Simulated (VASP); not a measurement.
A run of VASP 6.6.1 is set up as follows.

The input INCAR:

```
SYSTEM = GaAs
ALGO = Normal
DIPOL = 0.5 0.5 0.500
EDIFF = 1E-7
EDIFFG = -0.03
ENCUT = 520
GGA = PS
IBRION = 2
IDIPOL = 3
ISIF = 2
ISMEAR = 0
KPAR = 4
LASPH = .TRUE.
LCHARG = .FALSE.
LDIPOL = .TRUE.
LREAL = .FALSE.
LWAVE = .FALSE.
NELM = 80
NSW = 90
PREC = Accurate
SIGMA = 0.05
```

Contents of KPOINTS:

```
k-points
0
G
  7 5 1
  0 0 0
```

The input POSCAR:

```
GaAs
1.0
    4.0010046533      0.0000000000      0.0000000000
    0.0000000000      5.6582750437      0.0000000000
    0.0000000000      0.0000000000     23.0015069799
Ga As
4 4
Selective dynamics
Direct
    0.5000000000      0.5000000000      0.3695410047  F F F
    0.0000000000      0.0000000000      0.4565136682  F F F
    0.5000000000      0.5000000000      0.5434863318  T T T
    0.0000000000      0.0000000000      0.6304589953  T T T
    0.0000000000      0.2500000000      0.3695410047  F F F
    0.5000000000      0.7500000000      0.4565136682  F F F
    0.0000000000      0.2500000000      0.5434863318  T T T
    0.5000000000      0.7500000000      0.6304589953  T T T
```

Potentials or basis: VASP PAW PBE potentials, release 64 (Ga_d, As).

The run is started by

```sh
$ cat potpaw_PBE.64/Ga_d/POTCAR potpaw_PBE.64/As/POTCAR > POTCAR
$ mpirun -np 4 vasp_std > vasp.out
```

Task: Predict the energy gained by relaxing.

Result: 69.4 meV/atom.

Task: What does it give for the band gap on the k mesh?

Result: 0.62 eV (least direct gap 0.69 eV).

Final structure:
```
Ga As
1.0
     4.00100    0.00000    0.00000
     0.00000    5.65828    0.00000
     0.00000    0.00000   23.00151
Ga As
4 4
Cartesian
  2.0005 2.8291 8.5000
  0.0000 0.0000 10.5005
  2.0005 2.8646 12.6155
  0.0000 5.3169 14.0839
  0.0000 1.4146 8.5000
  2.0005 4.2437 10.5005
  0.0000 1.4650 12.5020
  2.0005 4.1117 14.7356
```

Caveat: semilocal functionals underestimate gaps, and a narrow one can read as zero.

Time and hardware: the PBEsol relaxation behind this (8 atoms in its input) took 25 min of wall time on 4 MPI ranks of Intel Xeon Platinum 8124M (Skylake/Cascade Lake). The host was shared with other jobs, which can slow a run.
